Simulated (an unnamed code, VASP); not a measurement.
# One calculation of GaGe, two programs

```xyz
2
Lattice="0.0000 2.8387 2.8387 2.8387 0.0000 2.8387 2.8387 2.8387 0.0000" Properties=species:S:1:pos:R:3 pbc="T T T"
Ge    0.0000    0.0000    0.0000
Ga    1.4193    1.4193    1.4193
```

Alike in both runs: task single point; functional HSE06; k mesh 6 × 6 × 6; occupations fermi-dirac, width 0.05 eV; no spin polarisation.

```csv
,VASP,unnamed code
version,VASP 6.6.1,unnamed code
potentials or method,"VASP PAW PBE potentials, release 64 (Ge_d, Ga_d)",unnamed-code PAW
plane-wave cutoff (eV),520,420
valence electrons in the cell,27,27
```

|  | VASP | unnamed code | unnamed code less VASP |
| --- | --- | --- | --- |
| gap on the k mesh at the Fermi level (eV) | none | none | - |
| pressure (GPa) | 2.5 | 2.4 | -0.03 |

A gap of «none» marks a metal or a gap that the smearing closes.

Run times:

- unnamed code: 30 s of wall time on 1 NVIDIA H100 GPU, with 2 threads of an AMD EPYC 7R13 (Zen 3).

Each time is that of a single run on a shared host, so it is rough. A time includes anything else that the run computed. The unnamed code was a development build.
